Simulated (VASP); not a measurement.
# YN (Fm-3m) in VASP: a series of runs

YN is run at these levels: PBE; tasks: single point.

All numbers are computed with VASP 6.6.1; they aren't measurements. Logs are shortened: lines on timing, memory, paths and dates and some standing lists are left out, and cuts for length are marked.

### Step 1. The cell of the first run

The structure is cubic, space group Fm-3m (No. 225). Conventional cell: a = 4.906 Å, b = 4.906 Å, c = 4.906 Å, α = 90.00°, β = 90.00°, γ = 90.00°. Within 3.2 Å of Y (site symmetry m-3m) lie 6 N at 2.45 Å. N (site symmetry m-3m) has 6 Y at 2.45 Å within 3.2 Å.

### Step 2. Single point, PBE

The input, INCAR:

```
SYSTEM = YN
ALGO = Normal
EDIFF = 1E-6
ENCUT = 600
GGA = PE
GGA_COMPAT = .False.
ISIF = 2
ISMEAR = 0
LASPH = .True.
LCHARG = .False.
LREAL = .False.
LWAVE = .False.
NBANDS = 15
NELM = 120
PREC = Accurate
SIGMA = 0.05
```

The input, KPOINTS:

```
k-points
0
Gamma
  12 12 12
  0 0 0
```

The input, POSCAR:

```
YN
1.0
    0.0000000000      2.4528921683      2.4528921683
    2.4528921683      0.0000000000      2.4528921683
    2.4528921683      2.4528921683      0.0000000000
Y N
1 1
Direct
    0.0000000000      0.0000000000      0.0000000000
    0.5000000000      0.5000000000      0.5000000000
```

Potentials or basis: VASP PAW PBE potentials, release 64 (Y_sv, N).

Run with:

```
$ cat potpaw_PBE.64/Y_sv/POTCAR potpaw_PBE.64/N/POTCAR > POTCAR
$ mpirun -np 1 vasp_std > vasp.out
```

OUTCAR:

```text
SYSTEM = YN
   EDIFF = 1E-6
   ENCUT = 600
   GGA = PE
   ISIF = 2
   ISMEAR = 0
   LASPH = .True.
   LREAL = .False.
   NELM = 120
   PREC = Accurate

 ion  position               nearest neighbor table
   1  0.000  0.000  0.000-   2 2.45   2 2.45   2 2.45   2 2.45   2 2.45   2 2.45
   2  0.500  0.500  0.500-   1 2.45   1 2.45   1 2.45   1 2.45   1 2.45   1 2.45

  LATTYP: Found a face centered cubic cell.
 ALAT       =     4.9057843366

  Lattice vectors:

 A1 = (   0.0000000000,   2.4528921683,   2.4528921683)
 A2 = (   2.4528921683,   0.0000000000,   2.4528921683)
 A3 = (   2.4528921683,   2.4528921683,   0.0000000000)

Analysis of symmetry for initial positions (statically):
=====================================================================
 Subroutine PRICEL returns:
 Original cell was already a primitive cell.

 Routine SETGRP: Setting up the symmetry group for a
 face centered cubic supercell.

 Subroutine GETGRP returns: Found 48 space group operations
 (whereof 48 operations were pure point group operations)
 out of a pool of 48 trial point group operations.

The static configuration has the point symmetry O_h .

Analysis of symmetry for dynamics (positions and initial velocities):
=====================================================================
 Subroutine PRICEL returns:
 Original cell was already a primitive cell.

 Routine SETGRP: Setting up the symmetry group for a
 face centered cubic supercell.

 Subroutine GETGRP returns: Found 48 space group operations
 (whereof 48 operations were pure point group operations)
 out of a pool of 48 trial point group operations.

The dynamic configuration has the point symmetry O_h .

 Subroutine INISYM returns: Found 48 space group operations
 (whereof 48 operations are pure point group operations),
 and found     1 'primitive' translations

----------------------------------------------------------------------------------------

                                     Primitive cell

  volume of cell :      29.5165

  direct lattice vectors                    reciprocal lattice vectors
     0.000000000  2.452892168  2.452892168    -0.203841003  0.203841003  0.203841003
     2.452892168  0.000000000  2.452892168     0.203841003 -0.203841003  0.203841003
     2.452892168  2.452892168  0.000000000     0.203841003  0.203841003 -0.203841003

  length of vectors
     3.468913371  3.468913371  3.468913371     0.353062974  0.353062974  0.353062974

  position of ions in fractional coordinates (direct lattice)
     0.000000000  0.000000000  0.000000000
     0.500000000  0.500000000  0.500000000

  ion indices of the primitive-cell ions
   primitive index   ion index
                 1           1
                 2           2

----------------------------------------------------------------------------------------

 KPOINTS: k-points

Automatic generation of k-mesh.
 Grid dimensions read from file:
 generate k-points for:   12   12   12

 Generating k-lattice:

  Cartesian coordinates                     Fractional coordinates (reciprocal lattice)
    -0.016986750  0.016986750  0.016986750     0.083333333  0.000000000  0.000000000
     0.016986750 -0.016986750  0.016986750     0.000000000  0.083333333  0.000000000
     0.016986750  0.016986750 -0.016986750     0.000000000  0.000000000  0.083333333

  Length of vectors
     0.029421914  0.029421914  0.029421914

  Shift w.r.t. Gamma in fractional coordinates (k-lattice)
     0.000000000  0.000000000  0.000000000

 Subroutine IBZKPT returns following result:
 ===========================================

 Found     72 irreducible k-points:

 Following reciprocal coordinates:
            Coordinates               Weight
  0.000000  0.000000  0.000000      1.000000
  0.083333  0.000000  0.000000      8.000000
  0.166667  0.000000  0.000000      8.000000
  0.250000  0.000000  0.000000      8.000000
  0.333333  0.000000  0.000000      8.000000
  0.416667  0.000000  0.000000      8.000000
[... 16 lines left out ...]
  0.500000  0.166667  0.000000     24.000000
 -0.416667  0.166667  0.000000     24.000000
 [... further k-points ...]
   k-points           NKPTS =     72   k-points in BZ     NKDIM =     72   number of bands    NBANDS=     15
   number of dos      NEDOS =    301   number of ions     NIONS =      2
   total plane-waves  NPLWV =  21952
   dimension x,y,z NGX =    28 NGY =   28 NGZ =   28
   dimension x,y,z NGXF=    56 NGYF=   56 NGZF=   56
   ions per type =               1   1
   NGX,Y,Z   is equivalent  to a cutoff of  13.42, 13.42, 13.42 a.u.
   NGXF,Y,Z  is equivalent  to a cutoff of  26.84, 26.84, 26.84 a.u.
 SYSTEM =  YN
   PREC   = accura    normal or accurate (medium, high low for compatibility)
   ISTART =      0    job   : 0-new  1-cont  2-samecut
   ICHARG =      2    charge: 1-file 2-atom 10-const
   ISPIN  =      1    spin polarized calculation?
   LNONCOLLINEAR =      F non collinear calculations
   LSORBIT =      F    spin-orbit coupling
   LASPH  =      T    aspherical Exc in radial PAW
   ENCUT  =  600.0 eV  44.10 Ry    6.64 a.u.   6.93  6.93  6.93*2*pi/ulx,y,z
   NELM   =    120;   NELMIN=  2; NELMDL= -5     # of ELM steps
   EDIFF  = 0.1E-05   stopping-criterion for ELM
   LREAL  =      F    real-space projection
   EDIFFG = 0.1E-04   stopping-criterion for IOM
   NSW    =      0    number of steps for IOM
   IBRION =     -1    ionic relax: 0-MD 1-quasi-New 2-CG
   NFREE  =      0    steps in history (QN), initial steepest desc. (CG)
   ISIF   =      2    stress and relaxation
   ISYM   =      2    0-nonsym 1-usesym 2-fastsym
   POTIM  = 0.5000    time-step for ionic-motion
   TEBEG  =    0.0;   TEEND  =   0.0 temperature during run
   PSTRESS=    0.0 pullay stress
   NELECT =      16.0000    total number of electrons
   NUPDOWN=      -1.0000    fix difference up-down
   EMIN   =  10.00;   EMAX   =-10.00  energy-range for DOS
   EFERMI =   0.00;   METHOD = LEGACY
   ISMEAR =     0;   SIGMA  =   0.05  broadening in eV -4-tet -1-fermi 0-gaus
   EFERMI_NEDOS =   21; number of points for ismear=-14 and -15
   IALGO  =     38    algorithm
   IMIX   =      4    mixing-type and parameters
     AMIX     =   0.40;   BMIX     =  1.00
     AMIX_MAG =   1.60;   BMIX_MAG =  1.00
  volume/ion in A,a.u.               =      14.76        99.59
  Fermi-wavevector in a.u.,A,eV,Ry     =   1.334831  2.522465 24.242514  1.781775
  Thomas-Fermi vector in A             =   2.463582
   LORBIT       =      0    0 simple, 1 ext, 2 COOP (PROOUT), +10 PAW based schemes
   GGA     = PE    functional components
   LHFCALC =     F    Hartree Fock is set to
   AEXX    =    0.0000 exact exchange contribution
   IVDW    =     0    specifies the selected vdW correction
   LEPSILON=     F    determine dielectric tensor
   LRPA    =     F    only Hartree local field effects (RPA)
 non-spin polarized calculation
 Gauss-broadening in eV      SIGMA  =   0.05
  energy-cutoff  :      600.00
  volume of cell :       29.52
 maximum number of plane-waves:      1004
   NGX = 13   NGY = 13   NGZ = 13

 number of electron      16.0000001 magnetization

 Free energy of the ion-electron system (eV)
  ---------------------------------------------------
  ext. energy  EPLUGINS =         0.00000000
  ---------------------------------------------------
  free energy    TOTEN  =       -18.23074018 eV

  energy without entropy =      -18.23073887  energy(sigma->0) =      -18.23073953

 E-fermi :   4.1940     XC(G=0): -11.1969

 val. band max:        4.0901277515   @ k =   0.0000   0.0000   0.0000
 cond. band min:       4.2977946565   @ k =   0.5000   0.5000   0.0000
 fundamental gap:      0.2076669050
 Fermi energy:         4.1939609687

 k-point     1 :       0.0000    0.0000    0.0000
  band No.  band energies     occupation
      1     -36.7843      2.00000
      2     -16.4359      2.00000
      3     -16.4359      2.00000
      4     -16.4359      2.00000
      5      -8.7977      2.00000
      6       4.0901      1.99668
      7       4.0901      1.99668
      8       4.0901      1.99668
      9       7.2165      0.00000
     10       7.2165      0.00000
     11       7.2165      0.00000
     12       8.1499      0.00000
     13       9.1698      0.00000
     14       9.1698      0.00000
     15      14.8923      0.00000

 k-point     2 :       0.0833    0.0000    0.0000
  band No.  band energies     occupation
      1     -36.7768      2.00000
      2     -16.5195      2.00000
      3     -16.4415      2.00000
      4     -16.4415      2.00000
      5      -8.6788      2.00000
      6       3.6368      2.00000
      7       3.8492      2.00000
      8       3.8492      2.00000
      9       7.2716      0.00000
     10       7.3871      0.00000
     11       7.3871      0.00000
     12       8.5665      0.00000
     13       9.5227      0.00000
     14       9.5227      0.00000
     15      15.3428      0.00000

 k-point     3 :       0.1667    0.0000    0.0000
  band No.  band energies     occupation
      1     -36.7562      2.00000
      2     -16.7376      2.00000
      3     -16.4565      2.00000
      4     -16.4565      2.00000
      5      -8.3603      2.00000
      6       2.6820      2.00000
      7       3.3119      2.00000
      8       3.3119      2.00000
      9       7.4066      0.00000
     10       7.8502      0.00000
     11       7.8502      0.00000
     12       9.5210      0.00000
     13      10.4156      0.00000
     14      10.4156      0.00000
     15      16.4988      0.00000
[... 343 lines left out ...]
 k-point    23 :       0.5000    0.1667    0.0000
  band No.  band energies     occupation
      1     -36.6615      2.00000
      2     -17.3830      2.00000
      3     -16.6623      2.00000
      4     -16.5767      2.00000
      5      -7.4083      2.00000
      6       0.7006      2.00000
      7       2.0875      2.00000
      8       2.2675      2.00000
      9       7.9587      0.00000
     10      10.0767      0.00000
     11      10.6976      0.00000
     12      12.0210      0.00000
     13      13.2484      0.00000
     14      14.3263      0.00000
     15      16.7574      0.00000

 k-point    24 :      -0.4167    0.1667    0.0000
  band No.  band energies     occupation
      1     -36.6596      2.00000
      2     -17.3966      2.00000
      3     -16.6961      2.00000
      4     -16.5526      2.00000
      5      -7.3435      2.00000
      6       0.5768      2.00000
      7       2.0669      2.00000
      8       2.1712      2.00000
      9       8.9435      0.00000
     10       9.3999      0.00000
     11      10.2637      0.00000
     12      12.0689      0.00000
     13      14.0191      0.00000
     14      14.2609      0.00000
     15      16.7848      0.00000

 [... further k-points ...]

------------------------ aborting loop because EDIFF is reached ----------------------------------------

  FORCE on cell =-STRESS in cart. coord.  units (eV):
  Direction    XX          YY          ZZ          XY          YZ          ZX
  --------------------------------------------------------------------------------------
  -------------------------------------------------------------------------------------
  Total       -0.0425271     -0.0425271     -0.0425271      0.0000000      0.0000000      0.0000000
  in kB       -2.3084003     -2.3084003     -2.3084003      0.0000000      0.0000000      0.0000000
  external PRESSURE =      -2.3084003 kB  Pullay stress =       0.0000000 kB

 VOLUME and BASIS-vectors are now :
 -----------------------------------------------------------------------------
  energy-cutoff  :      600.00
  volume of cell :       29.52
      direct lattice vectors                 reciprocal lattice vectors
     0.000000000  2.452892168  2.452892168    -0.203841003  0.203841003  0.203841003
     2.452892168  0.000000000  2.452892168     0.203841003 -0.203841003  0.203841003
     2.452892168  2.452892168  0.000000000     0.203841003  0.203841003 -0.203841003

 POSITION                                       TOTAL-FORCE (eV/Angst)
 -----------------------------------------------------------------------------------
      0.00000      0.00000      0.00000        -0.000000     -0.000000     -0.000000
      2.45289      2.45289      2.45289         0.000000      0.000000      0.000000
 -----------------------------------------------------------------------------------
    total drift:                                0.000000      0.000000      0.000000

  FREE ENERGIE OF THE ION-ELECTRON SYSTEM (eV)
  ---------------------------------------------------
  free  energy   TOTEN  =       -18.2307401841 eV

  energy  without entropy=      -18.2307388717  energy(sigma->0) =      -18.23073953
```

Run time: 25 s. Hardware: 1 thread of Oxide Virtual Turin-like, shared host; peak memory 0.17 GiB.

What came out:

```
Free energy            : -18.2307 eV
Pressure               : -0.2 GPa
Band gap on the k mesh : 0.21 eV (least direct gap 0.60 eV)
```

Caveat: semilocal functionals underestimate gaps, and a narrow one can read as zero. A k mesh can miss the band edges.

### Step 3. Single point, PBE

The input, INCAR:

```
SYSTEM = YN
PREC = Accurate ; ENCUT = 600
EDIFF = 1E-6 ; ISMEAR = 0
SIGMA = 0.05 ; LREAL = Auto
LASPH = .TRUE. ; NELM = 120
ALGO = Normal ; ISIF = 2
LWAVE = .FALSE. ; LCHARG = .FALSE.
GGA = PE ; NBANDS = 150
GGA_COMPAT = .FALSE.
```

The input, KPOINTS:

```
regular mesh
0
G
  3 3 3
  0 0 0
```

The input, POSCAR:

```
YN
1.0
    4.9057843367     -4.9057843367      4.9057843367
   -4.9057843367      4.9057843367      4.9057843367
   -4.9057843367     -4.9057843367     -4.9057843367
Y N
16 16
Direct
    0.2500000000      0.7500000000      0.0000000000
    0.5000000000      0.7500000000      0.7500000000
    0.7500000000      0.7500000000      0.5000000000
    0.0000000000      0.0000000000      1.0000000000
    0.2500000000      0.0000000000      0.7500000000
    0.0000000000      0.7500000000      0.2500000000
    0.7500000000      0.2500000000      0.0000000000
    0.5000000000      0.0000000000      0.5000000000
    0.7500000000      0.0000000000      0.2500000000
    0.0000000000      0.2500000000      0.7500000000
    0.5000000000      0.5000000000      0.0000000000
    0.2500000000      0.2500000000      0.5000000000
    0.7500000000      0.5000000000      0.7500000000
    0.5000000000      0.2500000000      0.2500000000
    0.0000000000      0.5000000000      0.5000000000
    0.2500000000      0.5000000000      0.2500000000
    0.2500000000      0.0000000000      0.2500000000
    0.5000000000      0.0000000000      0.0000000000
    0.7500000000      0.0000000000      0.7500000000
    0.0000000000      0.2500000000      0.2500000000
    0.2500000000      0.2500000000      0.0000000000
    0.0000000000      0.0000000000      0.5000000000
    0.7500000000      0.5000000000      0.2500000000
    0.5000000000      0.2500000000      0.7500000000
    0.7500000000      0.2500000000      0.5000000000
    0.0000000000      0.5000000000      0.0000000000
    0.5000000000      0.7500000000      0.2500000000
    0.2500000000      0.5000000000      0.7500000000
    0.7500000000      0.7500000000      0.0000000000
    0.5000000000      0.5000000000      0.5000000000
    0.0000000000      0.7500000000      0.7500000000
    0.2500000000      0.7500000000      0.5000000000
```

Potentials or basis: VASP PAW PBE potentials, release 64 (Y_sv, N).

Run with:

```
$ cat potpaw_PBE.64/Y_sv/POTCAR potpaw_PBE.64/N/POTCAR > POTCAR
$ mpirun -np 1 vasp_std > vasp.out
```

Run time: 21 min. Hardware: 1 thread of Oxide Virtual Turin-like, shared host; peak memory 0.8 GiB.

Results (log left out):

```yaml
Free_energy: -291.6857 eV
Pressure: -0.2 GPa
Band_gap_on_the_k_mesh: 0.21 eV
```

Levels at points of the mesh, in eV from the valence-band top:
```csv
k point,band 126,band 127,band 128,band 129,band 130,band 131
"(0.00, 0.00, 0.00)",0.00,0.00,0.00,0.21,0.21,0.21
```

Caveat: semilocal functionals underestimate gaps, and a narrow one can read as zero.
